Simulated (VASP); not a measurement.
Here is a VASP 6.6.1 calculation.

INCAR

```
PREC     = Accurate       # precision mode
ENCUT    = 520            # plane-wave cutoff, eV
EDIFF    = 1E-6           # SCF threshold, eV
ISMEAR   = -1             # smearing method
SIGMA    = 0.02           # smearing width, eV
LREAL    = Auto         
LASPH    = True           # aspherical terms in the spheres
NELM     = 80             # most SCF steps
ALGO     = Normal         # electronic algorithm
ISIF     = 2              # what is computed and relaxed
LWAVE    = False          # write WAVECAR
LCHARG   = False          # write CHGCAR
GGA      = PE             # functional
IVDW     = 12             # dispersion correction
NBANDS   = 86             # bands
```

The input KPOINTS:

```
Automatic mesh
0
Gamma
  1 1 1
```

The input POSCAR:

```
BH3NF3
1.0
    7.6288840000      0.0000000000      0.0000000000
    0.0000000000      7.6288840000      0.0000000000
    0.0000000000      0.0000000000      7.6288840000
B F N H
4 12 4 12
Direct
    0.1554880111      0.1257851083     -0.0216414354
    0.5520728851      0.6100630184      0.9163725651
    0.9642039386      0.5583647621      0.4015397272
    0.2162963810      0.0017564823      0.4402609871
    0.2297190520     -0.0190853603     -0.1102258207
    0.2937126846      0.2348312020      0.0470842131
    0.0506496101      0.0661040330      0.1212890378
    0.5219898481      0.7586692890      0.8129105122
    0.7200922179      0.5887361769      0.9666551490
    0.5176641826      0.4598444543      0.8144310492
    0.7896961076      0.5625331307      0.3951692017
    1.0446613161      0.5996683132      0.2487519800
    1.0529062966      0.4994570634      0.5401969672
    0.2733427327      0.1648209620      0.4431447640
    0.2866343229     -0.1333091446      0.3434578373
    0.0713079397     -0.0482901562      0.5336298206
    0.6845693289     -0.0208680588      0.2642457272
    0.0571512164      0.2633150537      0.8524313648
    0.4204808986      0.6250979829      0.0853335822
    0.7243785592      0.1094393361      0.7504374165
    0.7006660476      0.1005389517      0.3330369160
    0.7944674477     -0.0357588345      0.1982858830
    0.5861407776     -0.0276973670      0.1796199811
   -0.0171453649      0.3564348337      0.9103166335
    0.1381984573      0.3191030300      0.7672419714
   -0.0380396399      0.2025329000      0.7779905947
    0.3698312886      0.4988278757      0.1013516525
    0.4778418442      0.6681711244      0.1987839899
    0.3162847934      0.7162908756      0.0734183401
    0.6711204417      0.1984169637      0.8368720772
    0.6571865557      0.1427600682      0.6345226903
    0.6659951836     -0.0046271512      0.7966564965
```

Potentials or basis: VASP PAW PBE potentials, release 64 (B, F, N, H).

Run with:

```sh
$ cat potpaw_PBE.64/B/POTCAR potpaw_PBE.64/F/POTCAR potpaw_PBE.64/N/POTCAR potpaw_PBE.64/H/POTCAR > POTCAR
$ mpirun -np 1 vasp_gam > vasp.out
```

Question: What does it give for the dispersion energy per atom?

Answer: -0.035 eV.

Question: Estimate the pressure.

Answer: -1.3 GPa.

Stress tensor (GPa, compression positive):
```
 0.44  0.73  0.65
 0.73 -2.81 -0.21
 0.65 -0.21 -1.43
```

Caveat: the k points lie up to 0.82 Å⁻¹ apart.

Time and hardware: the PBE+D3(BJ) single point behind this (32 atoms in its input) needed 2.4 min (wall time) on one MPI rank of Intel Xeon 8259CL. The host was shared with other jobs.
